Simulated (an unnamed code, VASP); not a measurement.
# SiO2 in VASP and in the unnamed code

```
Si O
1.0
     3.97355   -0.12725    0.18672
    -0.12725    4.26528   -0.31605
     0.11961   -0.20246    2.70680
Si O
2 4
Direct
  0.49840 0.50264 0.50228
  0.99854 0.99366 0.00283
  0.69692 0.69706 0.99688
  0.19292 0.80364 0.50261
  0.30635 0.30617 0.99637
  0.80687 0.19683 0.49903
```

Change from the starting cell: cell sheared at random, sigma 0.06, atoms nudged by 0.01 Å.

Alike in both runs: task single point; functional LDA; k mesh 6 × 6 × 8; occupations gaussian, width 0.05 eV; no spin polarisation.

|  | VASP | unnamed code |
| --- | --- | --- |
| version | VASP 6.6.1 | unnamed code |
| potentials or method | VASP PAW LDA potentials, release 64 (Si, O) | scalar-relativistic, plane waves, PAW |
| plane-wave cutoff (eV) | 600 | 420 |
| valence electrons in the cell | 32 | 32 |

The unnamed code gave:

| Quantity | Value |
| --- | --- |
| gap on the k mesh at the Fermi level (eV) | 4.81 |
| least direct gap on the mesh (eV) | 4.81 |
| pressure (GPa) | 11.8 |
| traceless stress, the component that is largest in VASP (GPa) | 35.75 |
| rms of the force components (eV/Å) | 0.538 |

Question: What did VASP give for the same quantities?

Answer: gap on the k mesh at the Fermi level (eV): 4.81; least direct gap on the mesh (eV): 4.81; pressure (GPa): 12.6; traceless stress, the component that is largest in VASP (GPa): 36.40; rms of the force components (eV/Å): 0.561.

LDA's correlation is that of Perdew and Zunger in VASP and of Perdew and Wang (1992) in the unnamed code. Atom by atom the forces differ by 0.031 eV/Å (rms over components).

Time and hardware:

|  | VASP | unnamed code |
| --- | --- | --- |
| wall time | not given | 19 s |
| run on | 1 core | 1 thread |
| processor | virtual AMD Turin | Arm Neoverse V2 |
| launch command | `mpirun -np 1 vasp_std > vasp.out` | `dft run input.yaml --threads 1 --pin off --max-ram 2560MiB --backend cpu --events-out ev --progress --plain --runs-dir out` |

Each run was timed once on a shared host, so it is rough. A time includes anything else that the run computed. The unnamed code was a development build. These times show the scale of the cost.
